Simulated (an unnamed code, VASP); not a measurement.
**One calculation of GaCuSe2, two programs**

Contents of INCAR:

```
PREC = Accurate
ENCUT = 520
EDIFF = 1E-6
ISMEAR = -1
SIGMA = 0.02
LREAL = False
LASPH = True
NELM = 150
ALGO = Normal
ISIF = 2
LWAVE = False
LCHARG = True
ISPIN = 2
MAGMOM = 0 0 0 0
LORBIT = 11
LMAXMIX = 4
GGA = PE
LELF = True
LVHAR = True
NBANDS = 30
```

Contents of KPOINTS:

```
regular mesh
0
Gamma
  6 6 4
```

Contents of POSCAR:

```
GaCuSe2
1.0
    3.7295715113      0.0000000000      0.0000000000
    0.0000000000      3.7295715113      0.0000000000
    0.0000000000      0.0000000000      5.2545561345
Cu Se Ga
1 2 1
Direct
    0.0000000000      0.0000000000      0.0000000000
    0.0000000000      0.0000000000      0.5000000000
    0.5000000000      0.5000000000      0.0000000000
    0.5000000000      0.5000000000      0.5000000000
```

Input for the unnamed code:

```yaml
crystal:
  lattice:
    - [3.7295715113, 0.0, 0.0]
    - [0.0, 3.7295715113, 0.0]
    - [0.0, 0.0, 5.2545561345]
  atoms:
    - { symbol: Cu, position: [0.0, 0.0, 0.0] }
    - { symbol: Se, position: [0.0, 0.0, 0.5] }
    - { symbol: Ga, position: [0.5, 0.5, 0.5] }
    - { symbol: Se, position: [0.5, 0.5, 0.0] }
kpoints:
  mp_grid: { grid: [6, 6, 4] }
hamiltonian:
  xc: pbe
scf:
  occupations: { method: fermi_dirac, width: 0.02 }
  n_extra_bands: 5
  max_iter: 97
output:
  forces: true
  stress: true
  eigenvalues: true
magnetization:
  spin_polarized: true
  initial_magnetization: 0.5
```

Alike in both runs: task single point; functional PBE; k mesh 6 × 6 × 4; occupations fermi-dirac, width 0.02 eV; collinear spin.

```csv
,VASP,unnamed code
version,VASP 6.6.1,unnamed code
potentials or method,"VASP PAW PBE potentials, release 64 (Cu, Se, Ga_d)",plane waves
plane-wave cutoff (eV),520,420
valence electrons in the cell,36,64
```

```tsv
	VASP	unnamed code	unnamed code less VASP
gap on the k mesh at the Fermi level (eV)	none	none	-
pressure (GPa)	2.3	2.2	-0.15
```

A gap of «none» marks a metal or a gap that the smearing closes. The functional is the same, so the differences come from potentials, cutoffs and numerics. VASP's potentials hold 36 valence electrons a cell and the unnamed code's 64, so a difference there can come from the potentials and not from the codes. The unnamed code's warnings: moment headroom below auto, seeded moment not kept.

Time and hardware:

|  | unnamed code | VASP |
| --- | --- | --- |
| wall time | 7.2 s | not given |
| run on | 4 threads | 1 core |
| processor | Arm Neoverse N1 | Intel Xeon Platinum 8259CL (Skylake/Cascade Lake) |
| launch command | `dft run input.yaml --threads 4 --pin off --max-ram 3686MiB --backend cpu --events-out ev --progress --plain --runs-dir out` | `mpirun -np 1 vasp_std > vasp.out` |

Each time is that of a single run on a host shared with other jobs, which can slow it. A time includes anything else that the run computed. The unnamed code was a development build. These times show the scale of the cost.
